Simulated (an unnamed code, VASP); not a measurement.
## Al2Ru: VASP beside the unnamed code

```xyz
6
Lattice="3.0594 0.0000 0.0000 0.0000 3.0594 0.0000 0.0000 0.0000 8.2761" Properties=species:S:1:pos:R:3 pbc="T T T"
Al    1.5297    1.5297    1.3255
Al    0.0000    0.0000    2.8125
Al    0.0000    0.0000    5.4636
Al    1.5297    1.5297    6.9505
Ru    0.0000    0.0000    0.0000
Ru    1.5297    1.5297    4.1380
```

Change from the starting cell: equal strain along all axes, cell held, atoms relaxed: -2.0 %.

Alike in both runs: functional r2SCAN; k mesh 12 × 12 × 4; occupations gaussian, width 0.1 eV; no spin polarisation.

The unnamed code relaxed the structure, and its values are those at the end. VASP's run is a single point on that final structure, the one shown.

```csv
,VASP,unnamed code
version,VASP 6.6.1,unnamed code
potentials or method,"VASP PAW PBE potentials, release 64 (Al, Ru_pv)","scalar-relativistic, plane waves, PAW"
plane-wave cutoff (eV),520,500
valence electrons in the cell,40,44
```

|  | VASP | unnamed code | unnamed code less VASP |
| --- | --- | --- | --- |
| gap on the k mesh at the Fermi level (eV) | none | none | - |
| pressure (GPa) | 12.6 | 12.7 | +0.06 |
| rms of the force components (eV/Å) | 0.008 | 0.000 | -0.0076 |

VASP's potentials were made for PBE, not for r2SCAN. A gap of «none» marks a metal or a gap that the smearing closes. With one functional, cell and mesh, what is left measures potentials, basis and numerics. VASP's potentials hold 40 valence electrons a cell and the unnamed code's 44, so a difference there can come from the potentials and not from the codes. The unnamed code's warnings: stress scf threshold loose.

Time and hardware:

- unnamed code: 60 s of wall time on 1 thread of an Intel Xeon Platinum 8375C (Ice Lake), started by `dft run input.yaml --threads 1 --pin off --max-ram 2560MiB --backend cpu --events-out ev --progress --plain --runs-dir out`.

Each run was timed once on a shared host, so it is rough. The unnamed code's time covers its whole relaxation, of 3 steps. The unnamed code was a development build.
